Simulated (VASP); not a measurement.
# EuAl4Si2Rh (P4/mmm) in VASP: relaxation of shape and atoms at fixed volume with PBE+U

Aim: the relaxation of shape and atoms at fixed volume of EuAl4Si2Rh with PBE+U.

Program: VASP 6.6.1. These are calculated values, not measurements. Logs are shortened: lines on timing, memory, paths and dates and some standing lists are left out, and cuts for length are marked.

**1. The cell of the first run**

The structure is tetragonal, space group P4/mmm (No. 123). The conventional cell has a = 4.197 Å, b = 4.197 Å, c = 8.284 Å, α = 90.00°, β = 90.00°, γ = 90.00°. Eu (site symmetry 4/mmm) has 8 Si at 3.20 Å and 8 Al at 3.46 Å and 2 Rh at 4.14 Å and 4 Eu at 4.20 Å within 4.2 Å. Al (site symmetry 2mm) has 2 Rh at 2.52 Å and 2 Si at 2.61 Å and 5 Al at 2.77 to 2.97 Å within 3.3 Å. Within 3.2 Å of Si (site symmetry 4mm) lie 1 Si at 2.39 Å and 4 Al at 2.61 Å and 4 Eu at 3.20 Å. Rh (site symmetry 4/mmm) has 8 Al at 2.52 Å within 3.3 Å.

**2. Relaxation of shape and atoms at fixed volume, PBE+U, collinear spin, ferromagnetic start (18.24 Å³/atom)**

INCAR

```
SYSTEM = EuAl4Si2Rh
PREC = Accurate
ENCUT = 600
EDIFF = 1E-7
ISMEAR = 0
SIGMA = 0.05
LREAL = .False.
LASPH = .True.
NELM = 200
ALGO = Normal
ISIF = 4
LWAVE = .False.
LCHARG = .False.
ISPIN = 2
MAGMOM = 7.57 -0.01 -0.01 -0.01 -0.01 -0.02 -0.02 -0.01
LORBIT = 11
LMAXMIX = 6
LDAU = .True.
LDAUTYPE = 2
LDAUL = 3 -1 -1 -1
LDAUU = 6 0 0 0
LDAUJ = 0 0 0 0
LDAUPRINT = 1
GGA = PE
IBRION = 2
NSW = 60
EDIFFG = -0.01
GGA_COMPAT = .False.
NELMIN = 4
```

KPOINTS

```
regular mesh
0
Gamma
  4 4 2
  0 0 0
```

POSCAR

```
EuAl4Si2Rh
1.0
    4.1965953919      0.0000000000      0.0000000000
    0.0000000000      4.1965953919      0.0000000000
    0.0000000000      0.0000000000      8.2842617446
Eu Al Si Rh
1 4 2 1
Direct
    0.0000000000      0.0000000000      0.5000000000
    0.0000000000      0.5000000000      0.1674556631
    0.5000000000      0.0000000000      0.1674556631
    0.0000000000      0.5000000000      0.8325443369
    0.5000000000      0.0000000000      0.8325443369
    0.5000000000      0.5000000000      0.3555313883
    0.5000000000      0.5000000000      0.6444686117
    0.0000000000      0.0000000000      0.0000000000
```

Potentials or basis: VASP PAW PBE potentials, release 64 (Eu, Al, Si, Rh_pv).

The run is started by

```sh
$ cat potpaw_PBE.64/Eu/POTCAR potpaw_PBE.64/Al/POTCAR potpaw_PBE.64/Si/POTCAR potpaw_PBE.64/Rh_pv/POTCAR > POTCAR
$ mpirun -np 1 vasp_std > vasp.out
```

OUTCAR:

```text
SYSTEM = EuAl4Si2Rh
   PREC = Accurate
   ENCUT = 600
   EDIFF = 1E-7
   ISMEAR = 0
   LREAL = .False.
   LASPH = .True.
   NELM = 200
   ISIF = 4
   ISPIN = 2
   LORBIT = 11
   GGA = PE
   IBRION = 2
   NSW = 60
   EDIFFG = -0.01
   NELMIN = 4

 ion  position               nearest neighbor table
   1  0.000  0.000  0.500-   6 3.20   7 3.20   6 3.20   7 3.20   6 3.20   7 3.20   6 3.20   7 3.20

   2  0.000  0.500  0.167-   8 2.52   8 2.52   6 2.61   6 2.61   4 2.77   3 2.97   3 2.97   3 2.97
                             3 2.97
   3  0.500  0.000  0.167-   8 2.52   8 2.52   6 2.61   6 2.61   5 2.77   2 2.97   2 2.97   2 2.97
                             2 2.97
   4  0.000  0.500  0.833-   8 2.52   8 2.52   7 2.61   7 2.61   2 2.77   5 2.97   5 2.97   5 2.97
                             5 2.97
   5  0.500  0.000  0.833-   8 2.52   8 2.52   7 2.61   7 2.61   3 2.77   4 2.97   4 2.97   4 2.97
                             4 2.97
   6  0.500  0.500  0.356-   7 2.39   3 2.61   2 2.61   3 2.61   2 2.61   1 3.20   1 3.20   1 3.20
                             1 3.20
   7  0.500  0.500  0.644-   6 2.39   5 2.61   4 2.61   5 2.61   4 2.61   1 3.20   1 3.20   1 3.20
                             1 3.20
   8  0.000  0.000  0.000-   2 2.52   3 2.52   4 2.52   5 2.52   2 2.52   4 2.52   3 2.52   5 2.52

  LATTYP: Found a simple tetragonal cell.
 ALAT       =     4.1965953919
 C/A-ratio  =     1.9740434736

  Lattice vectors:

 A1 = (   4.1965953919,   0.0000000000,   0.0000000000)
 A2 = (   0.0000000000,   4.1965953919,   0.0000000000)
 A3 = (   0.0000000000,   0.0000000000,   8.2842617446)

Analysis of symmetry for initial positions (statically):
=====================================================================
 Subroutine PRICEL returns:
 Original cell was already a primitive cell.

 Routine SETGRP: Setting up the symmetry group for a
 simple tetragonal supercell.

 Subroutine GETGRP returns: Found 16 space group operations
 (whereof 16 operations were pure point group operations)
 out of a pool of 16 trial point group operations.

The static configuration has the point symmetry D_4h.

Analysis of symmetry for dynamics (positions and initial velocities):
=====================================================================
 Subroutine PRICEL returns:
 Original cell was already a primitive cell.

 Routine SETGRP: Setting up the symmetry group for a
 simple tetragonal supercell.

 Subroutine GETGRP returns: Found 16 space group operations
 (whereof 16 operations were pure point group operations)
 out of a pool of 16 trial point group operations.

The dynamic configuration has the point symmetry D_4h.

Analysis of structural, dynamic, and magnetic symmetry:
=====================================================================
 Subroutine PRICEL returns:
 Original cell was already a primitive cell.

[... 156 lines left out ...]
  ext. energy  EPLUGINS =         0.00000000
  ---------------------------------------------------
  free energy    TOTEN  =       -48.33602071 eV

  energy without entropy =      -48.33549410  energy(sigma->0) =      -48.33575741

------------------------ aborting loop because EDIFF is reached ----------------------------------------

  FORCE on cell =-STRESS in cart. coord.  units (eV):
  Direction    XX          YY          ZZ          XY          YZ          ZX
  --------------------------------------------------------------------------------------
  -------------------------------------------------------------------------------------
  Total        0.5339412      0.5339412      0.4135830      0.0000000      0.0000000      0.0000000
  in kB        5.8634876      5.8634876      4.5417716      0.0000000      0.0000000      0.0000000
  external PRESSURE =       5.4229156 kB  Pullay stress =       0.0000000 kB
[... 149 lines left out ...]
  FREE ENERGIE OF THE ION-ELECTRON SYSTEM (eV)
  ---------------------------------------------------
  free  energy   TOTEN  =       -48.3361919671 eV

  energy  without entropy=      -48.3356208366  energy(sigma->0) =      -48.33590640

atom =   1  type =  1  l = 3

 onsite density matrix

spin component  1

  0.9623 -0.0000  0.0052  0.0000  0.0000 -0.0000  0.0000
 -0.0000  0.9683 -0.0000  0.0000 -0.0000  0.0000 -0.0000
  0.0052 -0.0000  0.9677 -0.0000  0.0000  0.0000  0.0000
  0.0000  0.0000 -0.0000  0.9765 -0.0000 -0.0000 -0.0000
  0.0000 -0.0000  0.0000 -0.0000  0.9677  0.0000 -0.0052
 -0.0000  0.0000  0.0000 -0.0000  0.0000  0.9684 -0.0000
  0.0000 -0.0000  0.0000 -0.0000 -0.0052 -0.0000  0.9623

spin component  2

  0.0011 -0.0000 -0.0002 -0.0000  0.0000  0.0000  0.0000
 -0.0000  0.0026  0.0000  0.0000  0.0000  0.0000 -0.0000
 -0.0002  0.0000  0.0008  0.0000  0.0000 -0.0000  0.0000
 -0.0000  0.0000  0.0000  0.0019  0.0000  0.0000  0.0000
  0.0000  0.0000  0.0000  0.0000  0.0008 -0.0000  0.0002
  0.0000  0.0000 -0.0000  0.0000 -0.0000  0.0013  0.0000
  0.0000 -0.0000  0.0000  0.0000  0.0002  0.0000  0.0011

 occupancies and eigenvectors

  o =  0.0007  v =  0.0000  0.0000  0.0000  0.0000  0.0000  0.0000  0.0000  0.0000 -0.0000  0.0000 -0.0000  0.8941 -0.0000 -0.4480      0.0000  0.0000  0.0000  0.0000  0.0000  0.0000  0.0000  0.0000  0.0000  0.0000  0.0000  0.0000  0.0000  0.0000
  o =  0.0007  v =  0.0000  0.0000  0.0000  0.0000  0.0000  0.0000  0.0000  0.4480  0.0000  0.8941  0.0000 -0.0000 -0.0000 -0.0000      0.0000  0.0000  0.0000  0.0000  0.0000  0.0000  0.0000  0.0000  0.0000  0.0000  0.0000  0.0000  0.0000  0.0000
  o =  0.0012  v =  0.0000  0.0000  0.0000  0.0000  0.0000  0.0000  0.0000 -0.8941  0.0000  0.4480  0.0000 -0.0000 -0.0000 -0.0000      0.0000  0.0000  0.0000  0.0000  0.0000  0.0000  0.0000  0.0000  0.0000  0.0000  0.0000  0.0000  0.0000  0.0000
  o =  0.0012  v =  0.0000  0.0000  0.0000  0.0000  0.0000  0.0000  0.0000  0.0000 -0.0000  0.0000 -0.0000  0.4480 -0.0000  0.8941      0.0000  0.0000  0.0000  0.0000  0.0000  0.0000  0.0000  0.0000  0.0000  0.0000  0.0000  0.0000  0.0000  0.0000
  o =  0.0013  v =  0.0000  0.0000  0.0000  0.0000  0.0000  0.0000  0.0000  0.0000  0.0000  0.0000 -0.0000  0.0000  1.0000  0.0000      0.0000  0.0000  0.0000  0.0000  0.0000  0.0000  0.0000  0.0000  0.0000  0.0000  0.0000  0.0000  0.0000  0.0000
  o =  0.0019  v =  0.0000  0.0000  0.0000  0.0000  0.0000  0.0000  0.0000  0.0000  0.0000  0.0000 -1.0000 -0.0000 -0.0000 -0.0000      0.0000  0.0000  0.0000  0.0000  0.0000  0.0000  0.0000  0.0000  0.0000  0.0000  0.0000  0.0000  0.0000  0.0000
  o =  0.0026  v =  0.0000  0.0000  0.0000  0.0000  0.0000  0.0000  0.0000  0.0000 -1.0000  0.0000 -0.0000 -0.0000  0.0000 -0.0000      0.0000  0.0000  0.0000  0.0000  0.0000  0.0000  0.0000  0.0000  0.0000  0.0000  0.0000  0.0000  0.0000  0.0000
  o =  0.9591  v =  0.8556  0.0000 -0.5177 -0.0000  0.0000  0.0000  0.0000  0.0000  0.0000  0.0000  0.0000  0.0000  0.0000  0.0000      0.0000  0.0000  0.0000  0.0000  0.0000  0.0000  0.0000  0.0000  0.0000  0.0000  0.0000  0.0000  0.0000  0.0000
  o =  0.9591  v = -0.0000  0.0000  0.0000 -0.0000  0.5177 -0.0000  0.8556  0.0000  0.0000  0.0000  0.0000  0.0000  0.0000  0.0000      0.0000  0.0000  0.0000  0.0000  0.0000  0.0000  0.0000  0.0000  0.0000  0.0000  0.0000  0.0000  0.0000  0.0000
  o =  0.9683  v =  0.0000 -1.0000  0.0000  0.0000 -0.0000  0.0000  0.0000  0.0000  0.0000  0.0000  0.0000  0.0000  0.0000  0.0000      0.0000  0.0000  0.0000  0.0000  0.0000  0.0000  0.0000  0.0000  0.0000  0.0000  0.0000  0.0000  0.0000  0.0000
  o =  0.9684  v =  0.0000 -0.0000 -0.0000 -0.0000 -0.0000 -1.0000 -0.0000  0.0000  0.0000  0.0000  0.0000  0.0000  0.0000  0.0000      0.0000  0.0000  0.0000  0.0000  0.0000  0.0000  0.0000  0.0000  0.0000  0.0000  0.0000  0.0000  0.0000  0.0000
  o =  0.9709  v =  0.5177  0.0000  0.8556  0.0000  0.0000 -0.0000 -0.0000  0.0000  0.0000  0.0000  0.0000  0.0000  0.0000  0.0000      0.0000  0.0000  0.0000  0.0000  0.0000  0.0000  0.0000  0.0000  0.0000  0.0000  0.0000  0.0000  0.0000  0.0000
  o =  0.9709  v = -0.0000 -0.0000 -0.0000 -0.0000  0.8556  0.0000 -0.5177  0.0000  0.0000  0.0000  0.0000  0.0000  0.0000  0.0000      0.0000  0.0000  0.0000  0.0000  0.0000  0.0000  0.0000  0.0000  0.0000  0.0000  0.0000  0.0000  0.0000  0.0000
  o =  0.9765  v =  0.0000  0.0000 -0.0000  1.0000  0.0000 -0.0000 -0.0000  0.0000  0.0000  0.0000  0.0000  0.0000  0.0000  0.0000      0.0000  0.0000  0.0000  0.0000  0.0000  0.0000  0.0000  0.0000  0.0000  0.0000  0.0000  0.0000  0.0000  0.0000

--------------------------------------- Ionic step        5  -------------------------------------------

 number of electron      51.9999993 magnetization       7.0003372

 Free energy of the ion-electron system (eV)
  ---------------------------------------------------
  ext. energy  EPLUGINS =         0.00000000
  ---------------------------------------------------
  free energy    TOTEN  =       -48.33620341 eV

  energy without entropy =      -48.33563319  energy(sigma->0) =      -48.33591830

 E-fermi :   7.1169     XC(G=0): -10.4714

 val. band max:        7.0829283265   @ k =   0.0000   0.0000   0.5000
 cond. band min:       7.1515846947   @ k =   0.0000   0.0000   0.0000
 fundamental gap:      0.0686563682
 Fermi energy:         7.1168722864

 spin component 1

 k-point     1 :       0.0000    0.0000    0.0000
  band No.  band energies     occupation
      1     -39.2757      1.00000
      2     -39.2757      1.00000
      3     -39.2396      1.00000
      4     -33.1913      1.00000
      5     -12.2181      1.00000
      6     -12.1113      1.00000
[... 445 lines left out ...]
     34      10.4541      0.00000
     35      10.7093      0.00000
 Fermi energy:         7.1168722864

 spin component 2

 k-point     1 :       0.0000    0.0000    0.0000
  band No.  band energies     occupation
      1     -39.2787      1.00000
      2     -39.2787      1.00000
      3     -39.2445      1.00000
      4     -30.0668      1.00000
      5     -10.0161      1.00000
      6      -9.8683      1.00000
[... 480 lines left out ...]
  FREE ENERGIE OF THE ION-ELECTRON SYSTEM (eV)
  ---------------------------------------------------
  free  energy   TOTEN  =       -48.3362034118 eV

  energy  without entropy=      -48.3356331920  energy(sigma->0) =      -48.33591830

 reached required accuracy - stopping structural energy minimisation

 total charge

# of ion       s       p       d       f       tot
--------------------------------------------------
    1        2.027   5.759   0.354   6.775  14.915
    2        0.403   0.365   0.000   0.000   0.768
    3        0.403   0.365   0.000   0.000   0.768
    4        0.403   0.365   0.000   0.000   0.768
    5        0.403   0.365   0.000   0.000   0.768
    6        0.763   0.926   0.000   0.000   1.689
    7        0.763   0.926   0.000   0.000   1.689
    8        0.446   6.337   7.345   0.000  14.128
--------------------------------------------------
tot          5.610  15.409   7.699   6.775  35.492

 magnetization (x)

# of ion       s       p       d       f       tot
--------------------------------------------------
    1       -0.015  -0.114   0.068   6.757   6.696
    2       -0.002  -0.002   0.000   0.000  -0.003
    3       -0.002  -0.002   0.000   0.000  -0.003
    4       -0.002  -0.002   0.000   0.000  -0.003
    5       -0.002  -0.002   0.000   0.000  -0.003
    6       -0.004  -0.010   0.000   0.000  -0.013
    7       -0.004  -0.010   0.000   0.000  -0.013
    8       -0.002  -0.005  -0.004   0.000  -0.010
--------------------------------------------------
tot         -0.031  -0.145   0.064   6.757   6.645
```

It used 500 s of CPU time on 1 thread of Intel Xeon 8259CL, on a shared host.

What came out:

* Free energy: -48.3362 eV
* Energy gained by relaxing: 0.0 meV/atom
* Ionic steps: 5
* Pressure after relaxing: 0.6 GPa
* Net moment: 7.00 μB per cell
* Site moments: Eu +6.70; Al -0.00; Si -0.01; Rh -0.01 μB
* Valence electrons inside the program's atomic spheres: Eu 14.91; Al 0.77; Si 1.69; Rh 14.13

Step by step:
| step | energy change (eV) | largest force (eV/Å) | pressure (GPa) | volume (Å³) |
| --- | --- | --- | --- | --- |
| 1 | 0.0000 | 0.0268 | 0.54 | 145.90 |
| 2 | -0.0001 | 0.0135 | 0.56 | 145.90 |
| 3 | -0.0002 | 0.0140 | 0.58 | 145.90 |
| 4 | -0.0002 | 0.0140 | 0.58 | 145.90 |
| 5 | -0.0002 | 0.0003 | 0.58 | 145.90 |

Final structure:
```cif
data_structure
_symmetry_space_group_name_H-M 'P 1'
_symmetry_Int_Tables_number 1
_cell_length_a 4.1981
_cell_length_b 4.1981
_cell_length_c 8.2782
_cell_angle_alpha 90.000
_cell_angle_beta 90.000
_cell_angle_gamma 90.000
_cell_volume 145.90
loop_
_atom_site_label
_atom_site_type_symbol
_atom_site_fract_x
_atom_site_fract_y
_atom_site_fract_z
_atom_site_occupancy
Eu1 Eu 0.00000 0.00000 0.50000 1
Al1 Al 0.00000 0.50000 0.16719 1
Al2 Al 0.50000 0.00000 0.16719 1
Al3 Al 0.00000 0.50000 0.83281 1
Al4 Al 0.50000 0.00000 0.83281 1
Si1 Si 0.50000 0.50000 0.35531 1
Si2 Si 0.50000 0.50000 0.64469 1
Rh1 Rh 0.00000 0.00000 0.00000 1
```

Levels at points of the mesh, in eV from the Fermi level:
Spin up:
| k point | band 27 | band 28 | band 29 | band 30 | band 31 | band 32 |
| --- | --- | --- | --- | --- | --- | --- |
| (0.00, 0.00, 0.00) | -1.30 | -1.17 | -1.17 | 0.28 | 0.59 | 0.73 |
| (0.50, 0.00, 0.00) | -1.28 | -0.54 | 0.20 | 0.59 | 0.73 | 0.88 |
| (0.50, 0.50, 0.00) | -1.46 | -1.43 | -1.42 | -1.42 | 1.01 | 1.34 |
| (0.00, 0.00, 0.50) | -1.01 | -1.01 | -0.13 | 0.70 | 0.95 | 1.38 |
| (0.50, 0.00, 0.50) | -1.36 | -1.17 | -0.22 | 0.10 | 0.28 | 1.39 |
| (0.50, 0.50, 0.50) | -1.45 | -1.43 | -1.42 | -1.42 | 0.75 | 1.69 |
Spin down:
| k point | band 20 | band 21 | band 22 | band 23 | band 24 | band 25 |
| --- | --- | --- | --- | --- | --- | --- |
| (0.00, 0.00, 0.00) | -1.10 | -1.10 | -1.08 | 0.03 | 0.62 | 0.62 |
| (0.50, 0.00, 0.00) | -2.04 | -0.87 | 0.38 | 0.55 | 0.55 | 0.86 |
| (0.50, 0.50, 0.00) | -2.57 | -2.33 | -2.28 | -2.18 | 0.90 | 1.68 |
| (0.00, 0.00, 0.50) | -1.51 | -1.32 | -0.03 | 0.48 | 1.11 | 1.49 |
| (0.50, 0.00, 0.50) | -2.03 | -1.70 | -0.47 | 0.21 | 0.44 | 1.38 |
| (0.50, 0.50, 0.50) | -2.78 | -2.33 | -2.33 | -2.17 | 0.69 | 1.74 |

Eigenvalues of the final occupation matrices:
```csv
site,spin,trace,eigenvalues
site 1 f,1,6.77,0.96 0.96 0.97 0.97 0.97 0.97 0.98
site 1 f,2,0.01,0.00 0.00 0.00 0.00 0.00 0.00 0.00
```

Caveat: the k points lie up to 0.38 Å⁻¹ apart in the final cell; spin-orbit coupling is left out, which moves the levels of the heavy elements.
